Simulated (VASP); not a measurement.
A run of VASP 6.6.1 is set up as follows.

INCAR

```
SYSTEM = NiO
PREC     = Accurate       ! precision mode
ENCUT    = 600            ! plane-wave cutoff, eV
EDIFF    = 1E-6           ! SCF threshold, eV
ISMEAR   = -1             ! smearing method
SIGMA    = 0.003          ! smearing width, eV
LREAL    = .FALSE.        ! projectors in reciprocal space
LASPH    = .TRUE.         ! aspherical terms in the spheres
NELM     = 200            ! most SCF steps
ALGO     = Normal         ! electronic algorithm
ISIF     = 2              ! what is computed and relaxed
LWAVE    = .FALSE.        ! write WAVECAR
LCHARG   = .TRUE.         ! write CHGCAR
ISPIN    = 2              ! spin polarisation
MAGMOM   = 0 2            ! initial moments
LORBIT   = 11             ! projections on sites
LMAXMIX  = 4              ! l up to which the mixer works
LDAU     = .TRUE.         ! DFT+U
LDAUTYPE = 2            
LDAUL    = -1 2           ! shell
LDAUU    = 0 6.2          ! U, eV
LDAUJ    = 0 0          
LDAUPRINT= 1            
GGA      = PS             ! functional
LELF     = .TRUE.         ! ELF
LVHAR    = .TRUE.       
NBANDS   = 19             ! bands
GGA_COMPAT= .FALSE.
```

Contents of KPOINTS:

```
regular mesh
0
G
  9 9 9
  0 0 0
```

File POSCAR:

```
NiO
1.0
    0.0000000000      2.0885500000      2.0885500000
    2.0885500000      0.0000000000      2.0885500000
    2.0885500000      2.0885500000      0.0000000000
O Ni
1 1
Direct
    0.5000000000      0.5000000000      0.5000000000
    0.0000000000      0.0000000000      0.0000000000
```

Potentials or basis: VASP PAW PBE potentials, release 64 (O, Ni).

Command:

```bash
$ cat potpaw_PBE.64/O/POTCAR potpaw_PBE.64/Ni/POTCAR > POTCAR
$ mpirun -np 1 vasp_std > vasp.out
```

Question: Estimate the net moment.

Answer: 2.00 μB per cell.

Question: What does it give for the band gap on the k mesh?

Answer: 2.33 eV (least direct gap 3.01 eV).

Eigenvalues of the final occupation matrices:
```
    site  spin  trace               eigenvalues
site 2 d     1   5.03  0.98 0.98 0.98 1.04 1.04
site 2 d     2   3.24  0.15 0.15 0.98 0.98 0.98
```

Caveat: the cell stands under tension; an odd mesh through Γ misses points on the zone boundary, where band edges can lie; a cell with one magnetic atom can't hold antiferromagnetic order, which such compounds often take. The state reached can hang on the start; a lower one may exist.

Run time: the PBEsol+U single point behind this (2 atoms in its input) needed 26 s of wall time on one MPI rank of Intel Xeon (Emerald Rapids). The host was shared with other jobs, which can slow a run.
